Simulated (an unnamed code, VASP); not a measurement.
# RbNa2: VASP beside the unnamed code

```
Rb Na
1.0
     0.00000    3.75998    3.75998
     3.75998    0.00000    3.75998
     3.75998    3.75998    0.00000
Rb Na
1 2
Direct
  0.00000 0.00000 0.00000
  0.25000 0.25000 0.25000
  0.75000 0.75000 0.75000
```

Change from the starting cell: species swapped into the Na2Te type (Fm-3m, No. 225).

Alike in both runs: task single point; functional PBE; k mesh 4 × 4 × 4; occupations gaussian, width 0.1 eV; no spin polarisation.

```csv
,VASP,unnamed code
version,VASP 6.6.1,unnamed code
potentials or method,"VASP PAW PBE potentials, release 64 (Rb_sv, Na_pv)","scalar-relativistic, plane waves, PAW"
plane-wave cutoff (eV),520,420
valence electrons in the cell,23,27
```

|  | VASP | unnamed code | unnamed code less VASP |
| --- | --- | --- | --- |
| gap on the k mesh at the Fermi level (eV) | none | none | - |
| pressure (GPa) | 5.7 | 5.7 | -0.01 |

A gap of «none» marks a metal or a gap that the smearing closes. VASP's potentials hold 23 valence electrons a cell and the unnamed code's 27, so a difference there can come from the potentials and not from the codes.

The k mesh is coarse, so the values compare programs but aren't converged.

Time and hardware:

|  | VASP | unnamed code |
| --- | --- | --- |
| wall time | not given | 1.9 s |
| run on | 1 core | 1 thread |
| processor | Intel Xeon 8259CL | Arm Neoverse N1 |
| launch command | `mpirun -np 1 vasp_std > vasp.out` | `dft run input.yaml --threads 1 --pin off --max-ram 2560MiB --backend cpu --events-out ev --progress --plain --runs-dir out` |

Each time is that of a single run on a shared host, so it is rough. A run may also have computed things that aren't shown. The unnamed code was a development build. These times show the scale of the cost.
